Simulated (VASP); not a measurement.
# Ti4C (F-43m) in VASP: relaxation of cell and atoms with PBE

Aim: the relaxation of cell and atoms of Ti4C with PBE.

All numbers are computed with VASP 6.6.1; they aren't measurements. Logs are shortened: lines on timing, memory, paths and dates and some standing lists are left out, and cuts for length are marked.

### 1 The cell of the first run

Symmetry: F-43m, No. 216, cubic system. Conventional cell: a = 6.766 Å, b = 6.766 Å, c = 6.766 Å, α = 90.00°, β = 90.00°, γ = 90.00°. Within 2.1 Å of Ti (site symmetry 3m) lie 1 C at 1.57 Å. Within 2.1 Å of C (site symmetry -43m) lie 4 Ti at 1.57 Å.

The cell was generated, and may not be a known phase.

### 2 Relaxation of cell and atoms, PBE

The input, INCAR:

```
PREC = Accurate ; ENCUT = 1300
EDIFF = 1E-7 ; ISMEAR = 0
SIGMA = 0.1 ; LREAL = F
LASPH = T ; NELM = 120
ALGO = Normal ; ISIF = 3
LWAVE = F ; LCHARG = F
GGA = PE ; IBRION = 2
NSW = 90 ; EDIFFG = -0.04
GGA_COMPAT = F ; NELMIN = 4
```

The input, KPOINTS:

```
Automatic mesh
0
Gamma
  4 4 4
```

The input, POSCAR:

```
Ti4C
1.0
    0.0000000000      3.3828743800      3.3828743800
    3.3828743800      0.0000000000      3.3828743800
    3.3828743800      3.3828743800      0.0000000000
Ti C
4 1
Direct
    0.6161484300      0.6161484300      0.6161484300
    0.6161484300      0.6161484300      0.1515547000
    0.6161484300      0.1515547000      0.6161484300
    0.1515547000      0.6161484300      0.6161484300
    0.7500000000      0.7500000000      0.7500000000
```

Potentials or basis: VASP PAW PBE potentials, release 64 (Ti_sv, C_h).

Command:

```console
$ cat potpaw_PBE.64/Ti_sv/POTCAR potpaw_PBE.64/C_h/POTCAR > POTCAR
$ mpirun -np 1 vasp_std > vasp.out
```

OUTCAR:

```text
PREC = Accurate
   ENCUT = 1300
   EDIFF = 1E-7
   ISMEAR = 0
   LREAL = F
   LASPH = T
   NELM = 120
   ISIF = 3
   GGA = PE
   IBRION = 2
   NSW = 90
   EDIFFG = -0.04
   NELMIN = 4

 ion  position               nearest neighbor table
   1  0.616  0.616  0.616-   5 1.57   3 2.22   4 2.22   2 2.22   3 2.56   2 2.56   4 2.56
   2  0.616  0.616  0.152-   5 1.57   3 2.22   4 2.22   1 2.22   4 2.56   3 2.56   1 2.56
   3  0.616  0.152  0.616-   5 1.57   2 2.22   4 2.22   1 2.22   4 2.56   2 2.56   1 2.56
   4  0.152  0.616  0.616-   5 1.57   2 2.22   3 2.22   1 2.22   3 2.56   2 2.56   1 2.56
   5  0.750  0.750  0.750-   2 1.57   3 1.57   4 1.57   1 1.57

  LATTYP: Found a face centered cubic cell.
 ALAT       =     6.7657487600

  Lattice vectors:

 A1 = (   0.0000000000,   3.3828743800,   3.3828743800)
 A2 = (   3.3828743800,   0.0000000000,   3.3828743800)
 A3 = (   3.3828743800,   3.3828743800,   0.0000000000)

Analysis of symmetry for initial positions (statically):
=====================================================================
 Subroutine PRICEL returns:
 Original cell was already a primitive cell.

 Routine SETGRP: Setting up the symmetry group for a
 face centered cubic supercell.

 Subroutine GETGRP returns: Found 24 space group operations
 (whereof 24 operations were pure point group operations)
 out of a pool of 48 trial point group operations.

The static configuration has the point symmetry T_d .

Analysis of symmetry for dynamics (positions and initial velocities):
=====================================================================
 Subroutine PRICEL returns:
 Original cell was already a primitive cell.

 Routine SETGRP: Setting up the symmetry group for a
 face centered cubic supercell.

 Subroutine GETGRP returns: Found 24 space group operations
 (whereof 24 operations were pure point group operations)
 out of a pool of 48 trial point group operations.

The dynamic configuration has the point symmetry T_d .

 Subroutine INISYM returns: Found 24 space group operations
 (whereof 24 operations are pure point group operations),
 and found     1 'primitive' translations

----------------------------------------------------------------------------------------

                                     Primitive cell

  volume of cell :      77.4261

  direct lattice vectors                    reciprocal lattice vectors
     0.000000000  3.382874380  3.382874380    -0.147803301  0.147803301  0.147803301
     3.382874380  0.000000000  3.382874380     0.147803301 -0.147803301  0.147803301
     3.382874380  3.382874380  0.000000000     0.147803301  0.147803301 -0.147803301

  length of vectors
     4.784106828  4.784106828  4.784106828     0.256002827  0.256002827  0.256002827

  position of ions in fractional coordinates (direct lattice)
     0.616148430  0.616148430  0.616148430
     0.616148430  0.616148430  0.151554700
     0.616148430  0.151554700  0.616148430
     0.151554700  0.616148430  0.616148430
     0.750000000  0.750000000  0.750000000

  ion indices of the primitive-cell ions
   primitive index   ion index
                 1           1
                 2           2
                 3           3
                 4           4
                 5           5

----------------------------------------------------------------------------------------

 KPOINTS: Automatic mesh

Automatic generation of k-mesh.
 Grid dimensions read from file:
 generate k-points for:    4    4    4

 Generating k-lattice:

  Cartesian coordinates                     Fractional coordinates (reciprocal lattice)
    -0.036950825  0.036950825  0.036950825     0.250000000  0.000000000  0.000000000
     0.036950825 -0.036950825  0.036950825     0.000000000  0.250000000  0.000000000
     0.036950825  0.036950825 -0.036950825     0.000000000  0.000000000  0.250000000

  Length of vectors
     0.064000707  0.064000707  0.064000707

  Shift w.r.t. Gamma in fractional coordinates (k-lattice)
     0.000000000  0.000000000  0.000000000

 Subroutine IBZKPT returns following result:
 ===========================================

 Found      8 irreducible k-points:

 Following reciprocal coordinates:
            Coordinates               Weight
  0.000000  0.000000  0.000000      1.000000
  0.250000  0.000000  0.000000      8.000000
  0.500000  0.000000  0.000000      4.000000
  0.250000  0.250000  0.000000      6.000000
  0.500000  0.250000  0.000000     24.000000
 -0.250000  0.250000  0.000000     12.000000
  0.500000  0.500000  0.000000      3.000000
 -0.250000  0.500000  0.250000      6.000000
   k-points           NKPTS =      8   k-points in BZ     NKDIM =      8   number of bands    NBANDS=     31
   number of dos      NEDOS =    301   number of ions     NIONS =      5
   total plane-waves  NPLWV = 175616
   dimension x,y,z NGX =    56 NGY =   56 NGZ =   56
   dimension x,y,z NGXF=   112 NGYF=  112 NGZF=  112
   ions per type =               4   1
   NGX,Y,Z   is equivalent  to a cutoff of  19.46, 19.46, 19.46 a.u.
   NGXF,Y,Z  is equivalent  to a cutoff of  38.92, 38.92, 38.92 a.u.
 SYSTEM =  unknown system
   PREC   = accura    normal or accurate (medium, high low for compatibility)
   ISTART =      0    job   : 0-new  1-cont  2-samecut
   ICHARG =      2    charge: 1-file 2-atom 10-const
   ISPIN  =      1    spin polarized calculation?
   LNONCOLLINEAR =      F non collinear calculations
   LSORBIT =      F    spin-orbit coupling
   LASPH  =      T    aspherical Exc in radial PAW
   ENCUT  = 1300.0 eV  95.55 Ry    9.77 a.u.  14.06 14.06 14.06*2*pi/ulx,y,z
   NELM   =    120;   NELMIN=  4; NELMDL= -5     # of ELM steps
   EDIFF  = 0.1E-06   stopping-criterion for ELM
   LREAL  =      F    real-space projection
   EDIFFG = -.4E-01   stopping-criterion for IOM
   NSW    =     90    number of steps for IOM
   IBRION =      2    ionic relax: 0-MD 1-quasi-New 2-CG
   NFREE  =      1    steps in history (QN), initial steepest desc. (CG)
   ISIF   =      3    stress and relaxation
   ISYM   =      2    0-nonsym 1-usesym 2-fastsym
   POTIM  = 0.5000    time-step for ionic-motion
   TEBEG  =    0.0;   TEEND  =   0.0 temperature during run
   PSTRESS=    0.0 pullay stress
   NELECT =      52.0000    total number of electrons
   NUPDOWN=      -1.0000    fix difference up-down
   EMIN   =  10.00;   EMAX   =-10.00  energy-range for DOS
   EFERMI =   0.00;   METHOD = LEGACY
   ISMEAR =     0;   SIGMA  =   0.10  broadening in eV -4-tet -1-fermi 0-gaus
   EFERMI_NEDOS =   21; number of points for ismear=-14 and -15
   IALGO  =     38    algorithm
   IMIX   =      4    mixing-type and parameters
     AMIX     =   0.40;   BMIX     =  1.00
     AMIX_MAG =   1.60;   BMIX_MAG =  1.00
  volume/ion in A,a.u.               =      15.49       104.50
  Fermi-wavevector in a.u.,A,eV,Ry     =   1.433662  2.709228 27.965230  2.055386
  Thomas-Fermi vector in A             =   2.553156
   LORBIT       =      0    0 simple, 1 ext, 2 COOP (PROOUT), +10 PAW based schemes
   GGA     = PE    functional components
   LHFCALC =     F    Hartree Fock is set to
   AEXX    =    0.0000 exact exchange contribution
   IVDW    =     0    specifies the selected vdW correction
   LEPSILON=     F    determine dielectric tensor
   LRPA    =     F    only Hartree local field effects (RPA)
 conjugate gradient relaxation of ions
 non-spin polarized calculation
 Gauss-broadening in eV      SIGMA  =   0.10
  energy-cutoff  :     1300.00
  volume of cell :       77.43
 maximum number of plane-waves:      8291
   NGX = 29   NGY = 29   NGZ = 29

--------------------------------------- Ionic step        1  -------------------------------------------

 number of electron      51.9999999 magnetization

 Free energy of the ion-electron system (eV)
  ---------------------------------------------------
  ext. energy  EPLUGINS =         0.00000000
  ---------------------------------------------------
  free energy    TOTEN  =       -20.51103195 eV

  energy without entropy =      -20.47430836  energy(sigma->0) =      -20.49267015

 E-fermi :   7.4339     XC(G=0): -10.7713

 val. band max:        7.4334460051   @ k =   0.2500   0.0000   0.0000
 cond. band min:       7.4562761927   @ k =   0.2500   0.2500   0.0000
 fundamental gap:      0.0228301877
 Fermi energy:         7.4338849726

 k-point     1 :       0.0000    0.0000    0.0000
  band No.  band energies     occupation
      1     -49.1780      2.00000
      2     -48.2896      2.00000
      3     -48.2896      2.00000
      4     -48.2896      2.00000
      5     -28.2400      2.00000
      6     -26.0367      2.00000
[... 371 lines left out ...]
  FREE ENERGIE OF THE ION-ELECTRON SYSTEM (eV)
  ---------------------------------------------------
  free  energy   TOTEN  =       -20.3535562369 eV

  energy  without entropy=      -20.2865534870  energy(sigma->0) =      -20.32005486

 E-fermi :   4.5600     XC(G=0):  -9.2270

 val. band max:        4.5280274089   @ k =  -0.2500   0.5000   0.2500
 cond. band min:       4.5610868161   @ k =  -0.2500   0.2500   0.0000
 fundamental gap:      0.0330594072
 Fermi energy:         4.5600064457

 k-point     1 :       0.0000    0.0000    0.0000
  band No.  band energies     occupation
      1     -52.7876      2.00000
      2     -51.1680      2.00000
      3     -51.1680      2.00000
      4     -51.1680      2.00000
      5     -30.9934      2.00000
      6     -29.1640      2.00000
[... 261 lines left out ...]
     30       5.4501      0.00000
     31       5.6963      0.00000

[... ionic steps 4 to 12 ...]

--------------------------------------- Ionic step       13  -------------------------------------------

 number of electron      52.0000002 magnetization

------------------------ aborting loop because EDIFF is reached ----------------------------------------

  FORCE on cell =-STRESS in cart. coord.  units (eV):
  Direction    XX          YY          ZZ          XY          YZ          ZX
  --------------------------------------------------------------------------------------
  -------------------------------------------------------------------------------------
  Total        0.5989022      0.5989022      0.5989022     -0.0000000     -0.0000000      0.0000000
  in kB        6.4290701      6.4290701      6.4290701     -0.0000000     -0.0000000      0.0000000
  external PRESSURE =       6.4290701 kB  Pullay stress =       0.0000000 kB
[... 63 lines left out ...]
  energy  without entropy=      -32.4503690722  energy(sigma->0) =      -32.48776365

--------------------------------------- Ionic step       15  -------------------------------------------

 number of electron      51.9999999 magnetization

 Free energy of the ion-electron system (eV)
  ---------------------------------------------------
  ext. energy  EPLUGINS =         0.00000000
  ---------------------------------------------------
  free energy    TOTEN  =       -32.52552398 eV

  energy without entropy =      -32.45038694  energy(sigma->0) =      -32.48795546

 E-fermi :   2.2388     XC(G=0):  -8.0489

 val. band max:        2.2011609632   @ k =   0.5000   0.5000   0.0000
 cond. band min:       2.2430156598   @ k =   0.2500   0.0000   0.0000
 fundamental gap:      0.0418546966
 Fermi energy:         2.2387589779

 k-point     1 :       0.0000    0.0000    0.0000
  band No.  band energies     occupation
      1     -54.7850      2.00000
      2     -54.7003      2.00000
      3     -54.7003      2.00000
      4     -54.7003      2.00000
      5     -31.2112      2.00000
      6     -31.2112      2.00000
[... 293 lines left out ...]
  FREE ENERGIE OF THE ION-ELECTRON SYSTEM (eV)
  ---------------------------------------------------
  free  energy   TOTEN  =       -32.5255239844 eV

  energy  without entropy=      -32.4503869389  energy(sigma->0) =      -32.48795546

 reached required accuracy - stopping structural energy minimisation
```

Run time: 48 min. Hardware: 1 thread of Intel Xeon 6975P-C (Granite Rapids), shared host; peak memory 0.5 GiB.

Results:

```yaml
Free_energy: -32.5255 eV
Relaxed_volume: 30.37 Å³/atom
Relaxed_cell: a = 5.988 Å, b = 5.988 Å, c = 5.988 Å, α = 60.00°, β = 60.00°, γ = 60.00°
Space_group_after_relaxing_to_0.1_Å: F-43m (No. 216)
Pressure_after_relaxing: 0.0 GPa
Largest_force_after_relaxing: 0.007 eV/Å
Band_gap_on_the_k_mesh: zero (bands 26 and 27 overlap by 0.27 eV)
```

Forces on the atoms (eV/Å):
```
Ti   0.004  0.004  0.004
Ti  -0.004 -0.004  0.004
Ti  -0.004  0.004 -0.004
Ti   0.004 -0.004 -0.004
C    0.000  0.000  0.000
```

Final structure:
```yaml
crystal:
  lattice:
    - [0.00000, 4.23436, 4.23436]
    - [4.23436, 0.00000, 4.23436]
    - [4.23436, 4.23436, 0.00000]
  atoms:
    - { symbol: Ti, position: [0.61507, 0.61507, 0.61507] }
    - { symbol: Ti, position: [0.61507, 0.61507, 0.15480] }
    - { symbol: Ti, position: [0.61507, 0.15480, 0.61507] }
    - { symbol: Ti, position: [0.15480, 0.61507, 0.61507] }
    - { symbol: C, position: [0.75000, 0.75000, 0.75000] }
```

Caveat: the k points lie up to 0.32 Å⁻¹ apart in the final cell; the volume moved by over 15 % at a fixed basis, so the end points are rough.

The gap in the log of VASP goes by the Fermi energy; the results here count the filled bands.